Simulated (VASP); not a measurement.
Input of a VASP 6.6.1 run:

Contents of INCAR:

```
PREC = Accurate
ENCUT = 500
EDIFF = 1E-7
ISMEAR = 0
SIGMA = 0.01
LREAL = False
LASPH = True
NELM = 120
ALGO = Normal
ISIF = 3
LWAVE = False
LCHARG = False
GGA = PE
IBRION = 2
NSW = 80
EDIFFG = -0.001
GGA_COMPAT = False
NELMIN = 4
```

Contents of KPOINTS:

```
regular mesh
0
Gamma
  6 6 6
```

File POSCAR:

```
KI
1.0
    0.0000000000      3.5881823034      3.5881823034
    3.5881823034      0.0000000000      3.5881823034
    3.5881823034      3.5881823034      0.0000000000
K I
1 1
Direct
    0.0000000000      0.0000000000      0.0000000000
    0.5000000000      0.5000000000      0.5000000000
```

Potentials or basis: VASP PAW PBE potentials, release 64 (K_sv, I).

The run is started by

```console
$ cat potpaw_PBE.64/K_sv/POTCAR potpaw_PBE.64/I/POTCAR > POTCAR
$ mpirun -np 1 vasp_std > vasp.out
```

(1) Estimate the relaxed cell.

(2) Estimate the relaxed volume.

(3) What does it give for the band gap on the k mesh?

Answers

(1) a = 5.082 Å, b = 5.082 Å, c = 5.082 Å, α = 60.00°, β = 60.00°, γ = 60.00°.

(2) 46.40 Å³/atom.

(3) 3.85 eV.

Caveat: spin-orbit coupling is left out, which moves the levels of the heavy elements.

Timing: the PBE cell relaxation behind this (2 atoms in its input) took 40 s on one MPI rank of Intel Xeon 8481C. The host was shared with other jobs, which can slow a run.
